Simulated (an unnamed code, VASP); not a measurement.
# Two plane-wave programs on ZrAl2N3

INCAR

```
ALGO = Normal
EDIFF = 1E-6
EDIFFG = -0.04
ENCUT = 600
GGA = PE
IBRION = 2
ISIF = 3
ISMEAR = 0
LASPH = T
LCHARG = F
LREAL = F
LWAVE = F
NELM = 100
NSW = 90
PREC = Accurate
SIGMA = 0.1
```

Contents of KPOINTS:

```
k-points
0
Gamma
  6 6 2
```

The input POSCAR:

```
ZrAl2N3
1.0
    3.3395406100      0.0000000000      0.0000000000
   -1.6697703000      2.8921270000      0.0000000000
    0.0000000000      0.0000000000      8.1801704600
Zr Al N
1 2 3
Direct
    0.3333333300      0.6666666700      0.6666666700
    0.0000000000      0.0000000000      0.0000000000
    0.6666666700      0.3333333300      0.3333333300
    0.3333333300      0.6666666700      0.9166666700
    0.6666666700      0.3333333300      0.5833333300
    0.0000000000      0.0000000000      0.2500000000
```

Input for the unnamed code:

```yaml
crystal:
  lattice:
    - [3.33954061, 0.0, 0.0]
    - [-1.6697703, 2.892127, 0.0]
    - [0.0, 0.0, 8.18017046]
  atoms:
    - { symbol: Zr, position: [0.33333333, 0.66666667, 0.66666667] }
    - { symbol: Al, position: [0.0, 0.0, 0.0] }
    - { symbol: Al, position: [0.66666667, 0.33333333, 0.33333333] }
    - { symbol: "N", position: [0.33333333, 0.66666667, 0.91666667] }
    - { symbol: "N", position: [0.66666667, 0.33333333, 0.58333333] }
    - { symbol: "N", position: [0.0, 0.0, 0.25] }
basis:
  ecutwfc: 420
kpoints:
  mp_grid: { grid: [6, 6, 2] }
hamiltonian:
  xc: pbe
scf:
  occupations: { method: gaussian, width: 0.1 }
  lower_state_search: "off"
output:
  forces: true
  stress: true
  eigenvalues: true
relax:
  adjacent_minimum: "off"
  f_tol: 0.04
  max_steps: 70
  cell: { stress_tol: 0.4 }
```

Alike in both runs: task relaxation of cell and atoms; functional PBE; k mesh 6 × 6 × 2; occupations gaussian, width 0.1 eV; no spin polarisation.

```csv
,VASP,unnamed code
version,VASP 6.6.1,unnamed code
potentials or method,"VASP PAW PBE potentials, release 64 (Zr_sv, Al, N)","scalar-relativistic, plane waves, PAW"
plane-wave cutoff (eV),600,420
valence electrons in the cell,33,33
```

The unnamed code gave:

- gap on the k mesh at the Fermi level, each at its own relaxed structure (eV): none
- relaxed volume (Å³/atom): 12.34
- relaxed length of the cell vector where the two differ most in proportion (Å): 3.255

Task: What did VASP give for the same quantities?

Result: gap on the k mesh at the Fermi level, each at its own relaxed structure (eV): none; relaxed volume (Å³/atom): 12.31; relaxed length of the cell vector where the two differ most in proportion (Å): 3.251.

A gap of «none» marks a metal or a gap that the smearing closes.

The k mesh is coarse, so the values compare programs but aren't converged.

Cost of the runs:

- unnamed code: 21 s of wall time on 1 thread of an Intel Xeon Platinum 8259CL (Skylake/Cascade Lake), started by `dft run input.yaml --threads 1 --pin off --max-ram 2560MiB --backend cpu --events-out ev --progress --plain --runs-dir out`.

Each run was timed once on a shared host, so it is rough. The unnamed code's time covers its whole relaxation, of 6 steps. The unnamed code was a development build. These times show the scale of the cost.
